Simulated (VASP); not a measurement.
ZnSe, 2 atoms in the cell. The structure is cubic, space group F-43m (No. 216). The conventional cell has a = 5.668 Å, b = 5.668 Å, c = 5.668 Å, α = 90.00°, β = 90.00°, γ = 90.00°. Within 3.2 Å of Zn (site symmetry -43m) lie 4 Se at 2.45 Å. Within 3.2 Å of Se (site symmetry -43m) lie 4 Zn at 2.45 Å. 

- Program: VASP 6.6.1
- Task: dielectric tensor
- Functional: PBE
- Dispersion: D3(BJ)
- Potentials or basis: VASP PAW PBE potentials, release 64 (Zn, Se)
- Cutoff: 400 eV
- k mesh: 6 × 6 × 6
- Occupations: gaussian, width 0.01 eV
- Spin: no spin polarisation
- Dipole correction: no
- Further INCAR settings: ALGO = Normal; EDIFF = 1e-08

Potentials or basis: VASP PAW PBE potentials, release 64 (Zn, Se).

The run is started by

```console
$ cat potpaw_PBE.64/Zn/POTCAR potpaw_PBE.64/Se/POTCAR > POTCAR
$ mpirun -np 1 vasp_std > vasp.out
```

Hardware: 1 thread of Intel Xeon 8481C (shared host).

Q: How long does it take, and how much memory?

A: Run time: 3.8 min on 1 thread of Intel Xeon 8481C, with other jobs on the host, peak memory 0.2 GiB. Counts: scf iterations 128, k points 16.
